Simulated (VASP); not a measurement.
# SiC (F-43m) in VASP: a series of runs, part 2 of 2

VASP 6.6.1. Earlier steps stand in the parts before.

### 5 Relaxation of cell and atoms, LDA, target pressure 7 GPa, at which the enthalpy is minimised

The input, INCAR:

```
SYSTEM = SiC
PREC = Accurate
ENCUT = 600
EDIFF = 1E-7
ISMEAR = 0
SIGMA = 0.01
LREAL = .FALSE.
LASPH = .TRUE.
NELM = 120
ALGO = Normal
ISIF = 3
LWAVE = .FALSE.
LCHARG = .FALSE.
IBRION = 2
NSW = 80
EDIFFG = -0.001
PSTRESS = 70.0
GGA_COMPAT = .FALSE.
NELMIN = 4
```

The input, KPOINTS:

```
Automatic mesh
0
G
  12 12 12
  0 0 0
```

The input, POSCAR:

```
SiC
1.0
    0.0000000000      2.1644897644      2.1644897644
    2.1644897644      0.0000000000      2.1644897644
    2.1644897644      2.1644897644      0.0000000000
Si C
1 1
Direct
    0.0000000000      0.0000000000      0.0000000000
    0.7500000000      0.7500000000      0.7500000000
```

Potentials or basis: VASP PAW LDA potentials, release 64 (Si, C).

On the command line:

```bash
cat potpaw_LDA.64/Si/POTCAR potpaw_LDA.64/C/POTCAR > POTCAR
mpirun -np 1 vasp_std > vasp.out
```

OUTCAR:

```text
SYSTEM = SiC
   PREC = Accurate
   ENCUT = 600
   EDIFF = 1E-7
   ISMEAR = 0
   LREAL = .FALSE.
   LASPH = .TRUE.
   NELM = 120
   ISIF = 3
   IBRION = 2
   NSW = 80
   EDIFFG = -0.001
   PSTRESS = 70.0
   NELMIN = 4

 ion  position               nearest neighbor table
   1  0.000  0.000  0.000-   2 1.87   2 1.87   2 1.87   2 1.87
   2  0.750  0.750  0.750-   1 1.87   1 1.87   1 1.87   1 1.87

  LATTYP: Found a face centered cubic cell.
 ALAT       =     4.3289795288

  Lattice vectors:

 A1 = (   0.0000000000,   2.1644897644,   2.1644897644)
 A2 = (   2.1644897644,   0.0000000000,   2.1644897644)
 A3 = (   2.1644897644,   2.1644897644,   0.0000000000)

Analysis of symmetry for initial positions (statically):
=====================================================================
 Subroutine PRICEL returns:
 Original cell was already a primitive cell.

 Routine SETGRP: Setting up the symmetry group for a
 face centered cubic supercell.

 Subroutine GETGRP returns: Found 24 space group operations
 (whereof 24 operations were pure point group operations)
 out of a pool of 48 trial point group operations.
[... 171 lines left out ...]
  -------------------------------------------------------------------------------------
  Total        0.0314184      0.0314184      0.0314184      0.0000000      0.0000000      0.0000000
  in kB        2.4819826      2.4819826      2.4819826      0.0000000      0.0000000      0.0000000
  external PRESSURE =     -67.5180174 kB  Pullay stress =      70.0000000 kB
[... 177 lines left out ...]
--------------------------------------- Ionic step        6  -------------------------------------------

 number of electron       7.9999999 magnetization

 Free energy of the ion-electron system (eV)
  ---------------------------------------------------
  ext. energy  EPLUGINS =         0.00000000
  ---------------------------------------------------
  free energy    TOTEN  =       -16.63240418 eV

  energy without entropy =      -16.63240418  energy(sigma->0) =      -16.63240418

 E-fermi :   8.6768     XC(G=0): -11.7617

 val. band max:        8.6150349260   @ k =   0.0000   0.0000   0.0000
 cond. band min:       9.8782225243   @ k =   0.5000   0.5000   0.0000
 fundamental gap:      1.2631875983
 Fermi energy:         8.6767746603

 k-point     1 :       0.0000    0.0000    0.0000
  band No.  band energies     occupation
      1      -7.0797      2.00000
      2       8.6150      2.00000
      3       8.6150      2.00000
      4       8.6150      2.00000
      5      15.4746      0.00000
      6      16.1449      0.00000
      7      16.1449      0.00000
      8      16.1449      0.00000
[... 243 lines left out ...]
 k-point    24 :      -0.4167    0.1667    0.0000
  band No.  band energies     occupation
      1      -2.9466      2.00000
      2       0.3578      2.00000
      3       5.4687      2.00000
      4       7.0705      2.00000
      5      13.8279      0.00000
      6      16.6515      0.00000
      7      17.3056      0.00000
      8      20.1087      0.00000

 [... further k-points ...]

------------------------ aborting loop because EDIFF is reached ----------------------------------------

  FORCE on cell =-STRESS in cart. coord.  units (eV):
  Direction    XX          YY          ZZ          XY          YZ          ZX
  --------------------------------------------------------------------------------------
  -------------------------------------------------------------------------------------
  Total        0.8616838      0.8616838      0.8616838      0.0000000      0.0000000     -0.0000000
  in kB       69.9966552     69.9966552     69.9966552      0.0000000      0.0000000     -0.0000000
  external PRESSURE =      -0.0033448 kB  Pullay stress =      70.0000000 kB
[... 21 lines left out ...]
  energy  without entropy=      -16.6324041795  energy(sigma->0) =      -16.63240418

  enthalpy is  TOTEN    =       -15.7706792467 eV   P V=        0.8617249327

 reached required accuracy - stopping structural energy minimisation
```

OSZICAR:

```text
N       E                     dE             d eps       ncg     rms          rms(c)
DAV:   1     0.736433485732E+01    0.73643E+01   -0.45290E+03  1160   0.954E+02
DAV:   2    -0.182937239041E+02   -0.25658E+02   -0.24787E+02  1712   0.119E+02
DAV:   3    -0.187382482877E+02   -0.44452E+00   -0.44452E+00  1280   0.199E+01
DAV:   4    -0.187397850117E+02   -0.15367E-02   -0.15367E-02  1888   0.133E+00
[... 42 lines left out ...]
       N       E                     dE             d eps       ncg     rms          rms(c)
DAV:   1    -0.166324049174E+02    0.29348E-03   -0.32336E-05  1208   0.494E-02    0.671E-03
DAV:   2    -0.166324043226E+02    0.59476E-06   -0.14933E-06  1336   0.824E-03    0.348E-03
DAV:   3    -0.166324041978E+02    0.12481E-06   -0.20403E-07  1168   0.321E-03    0.927E-04
DAV:   4    -0.166324041795E+02    0.18370E-07   -0.27508E-08   584   0.109E-03
   6 F= -.15770679E+02 E0= -.15770679E+02  d E =-.181691E-05
```

CONTCAR:

```text
SiC
   1.00000000000000
    -0.0000000000000000    2.1444556479601373    2.1444556479601373
     2.1444556479601373    0.0000000000000000    2.1444556479601373
     2.1444556479601373    2.1444556479601373    0.0000000000000000
  Si              C
     1     1
Direct
     0.0000000000000000    0.0000000000000000    0.0000000000000000
     0.7500000000000000    0.7500000000000000    0.7500000000000000

  0.00000000E+00  0.00000000E+00  0.00000000E+00
  0.00000000E+00  0.00000000E+00  0.00000000E+00
```

Wall time 19 s (1 thread of Intel Xeon (Emerald Rapids), shared host); peak memory 0.13 GiB.

Results:

```yaml
Free_energy: -16.6324 eV
Relaxed_volume: 9.86 Å³/atom
Relaxed_cell: a = 3.033 Å, b = 3.033 Å, c = 3.033 Å, α = 60.00°, β = 60.00°, γ = 60.00°
Space_group_after_relaxing_to_0.1_Å: F-43m (No. 216)
Energy_change_on_relaxing_the_run_minimises_the_enthalpy: +6.2 meV/atom
Ionic_steps: 6
Pressure_after_relaxing: 7.0 GPa
Band_gap_on_the_k_mesh: 1.26 eV (least direct gap 4.55 eV)
```

Step by step:
```
step  energy change (eV)  largest force (eV/Å)  pressure (GPa)  volume (Å³)
   1              0.0000                0.0000            0.25        20.28
   2              0.0608                0.0000           16.41        19.05
   3              0.0122                0.0000            6.94        19.73
   4              0.0127                0.0000            7.09        19.72
   5              0.0121                0.0000            6.91        19.73
   6              0.0124                0.0000            7.00        19.72
```

Final structure:
```
Si C
1.0
     0.00000    2.14446    2.14446
     2.14446    0.00000    2.14446
     2.14446    2.14446    0.00000
Si C
1 1
Direct
  0.00000 0.00000 0.00000
  0.75000 0.75000 0.75000
```

Caveat: the cell is relaxed towards a set pressure, so the run minimises the enthalpy, not the energy. LDA usually gives volumes a few per cent too small.

### 6 Summary

```tsv
task	cell	gap on the mesh (eV)	pressure (GPa)
relaxation of cell and atoms	relaxed from a = 3.061 Å, angles 60.0°, 2 atoms	1.29	0.0
single point	a = 2.940 Å, angles 60.0°, 2 atoms	1.17	35.3
single point	a = 2.992 Å, angles 60.0°, 2 atoms	1.22	18.3
relaxation of cell and atoms	relaxed to 7 GPa from a = 3.061 Å, angles 60.0°, 2 atoms	1.26	7.0
```

Alike in all rows: level LDA; potentials or basis VASP PAW LDA potentials, release 64 (Si, C); no spin polarisation; k mesh 12 × 12 × 12; cutoff (eV) 600; smearing gaussian 0.01 eV.

Caveats: the cell stands under pressure (at least some runs); the cell is relaxed towards a set pressure, so the run minimises the enthalpy, not the energy (at least some runs).

Total energies depend on the potentials used, so only differences within one code and one set of settings carry meaning.
